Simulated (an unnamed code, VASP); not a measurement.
## One calculation of ScF6, two programs

```xyz
7
Lattice="4.3707 0.0000 0.0000 0.0000 4.3707 0.0000 0.0000 0.0000 4.3707" Properties=species:S:1:pos:R:3 pbc="T T T"
Sc    2.1854    2.1854    2.1854
F     0.0000    2.1854    2.1854
F     2.1854    0.0000    2.1854
F     2.1854    2.1854    0.0000
F     2.1854    0.0000    0.0000
F     0.0000    2.1854    0.0000
F     0.0000    0.0000    2.1854
```

Alike in both runs: functional PBE; k mesh 4 × 4 × 4; occupations gaussian, width 0.2 eV; no spin polarisation.

The unnamed code relaxed the structure, and its values are those at the end. VASP's run is a single point on that final structure, the one shown.

|  | VASP | unnamed code |
| --- | --- | --- |
| version | VASP 6.6.1 | unnamed code |
| potentials or method | VASP PAW PBE potentials, release 64 (Sc_sv, F) | scalar-relativistic, plane waves, PAW |
| plane-wave cutoff (eV) | 600 | 420 |
| valence electrons in the cell | 53 | 53 |

|  | VASP | unnamed code | unnamed code less VASP |
| --- | --- | --- | --- |
| gap on the k mesh at the Fermi level (eV) | none | none | - |
| pressure (GPa) | -0.8 | -0.6 | +0.22 |

A gap of «none» marks a metal or a gap that the smearing closes.

Cost of the runs:

- unnamed code: 2.8 s of wall time on 1 thread of an AMD EPYC 9R45 (Zen 5), started by `dft run input.yaml --threads 1 --pin off --max-ram 2560MiB --backend cpu --events-out ev --progress --plain --runs-dir out`.

Each time is that of a single run on a host shared with other jobs, which can slow it. The unnamed code's time covers its whole relaxation, of 4 steps. The unnamed code was a development build. These times show the scale of the cost.
